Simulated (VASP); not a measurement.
**AlGaAs2: single point with PBEsol**

AlGaAs2:

```xyz
16
Lattice="-5.6674 5.6674 0.0000 -5.6673 0.0001 5.6685 -0.0001 5.6673 5.6685" Properties=species:S:1:pos:R:3 pbc="T T T"
Al    0.0000    0.0000   -0.0027
Al   -2.8337    2.8337   -0.0027
Al   -2.8377   -0.0040    2.8343
Al   -2.8297    5.6714    2.8343
Ga    0.0003    2.8340    2.8342
Ga   -5.6677    2.8334    2.8342
Ga   -2.8337    2.8337    5.6703
Ga   -5.6674    5.6674    5.6703
As   -9.9180    7.0831    7.0857
As   -7.0854    4.2505    7.0857
As   -7.0857    7.0828    4.2512
As   -9.9183    9.9175    9.9210
As   -4.2491    4.2520    4.2512
As   -7.0838    7.0847    9.9210
As   -7.0842    9.9191    7.0857
As   -4.2494    7.0843    7.0857
```

```
Program                : VASP 6.6.1
Task                   : single point
Functional             : PBEsol
Potentials or basis    : VASP PAW PBE potentials, release 64 (Al, Ga_d, As)
Cutoff                 : 500 eV
k mesh                 : 4 × 4 × 4
Occupations            : gaussian, width 0.02 eV
Spin                   : no spin polarisation
Dipole correction      : no
Further INCAR settings : ALGO = Normal; EDIFF = 1e-06; NBANDS = 66
```

The pressure is 0.2 GPa. The largest force is 0.008 eV/Å and the band gap on the k mesh is 0.90 eV.

Forces on the atoms (eV/Å):
```
Al   0.000  0.000  0.000
Al   0.000  0.000  0.000
Al   0.000  0.000  0.000
Al   0.000  0.000  0.000
Ga  -0.001 -0.001  0.000
Ga   0.001  0.001  0.000
Ga   0.000  0.000 -0.001
Ga   0.000  0.000 -0.001
As  -0.001  0.008  0.000
As   0.008 -0.001  0.000
As   0.004  0.004  0.004
As  -0.004 -0.004 -0.003
As  -0.004 -0.004  0.004
As   0.004  0.004 -0.003
As   0.001 -0.008  0.000
As  -0.008  0.001  0.000
```

Levels at points of the mesh, in eV from the valence-band top:
```tsv
k point	band 50	band 51	band 52	band 53	band 54	band 55
(0.00, 0.00, 0.00)	-0.02	-0.01	0.00	0.90	1.00	1.26
(0.50, 0.00, 0.00)	-0.58	-0.57	-0.57	1.82	1.82	2.06
(0.00, 0.50, 0.00)	-0.64	-0.51	-0.51	1.71	1.88	2.17
(0.50, 0.50, 0.00)	-1.07	-1.04	-1.03	2.07	2.26	2.80
(0.00, 0.50, 0.50)	-1.05	-1.05	-1.01	2.15	2.18	2.73
```

Run time: 23 min on 1 thread of Oxide Virtual Turin-like Processor (shared host), peak memory 0.67 GiB.

Caveat: the PAW data sets were made with another functional, which shifts forces and pressure a little.
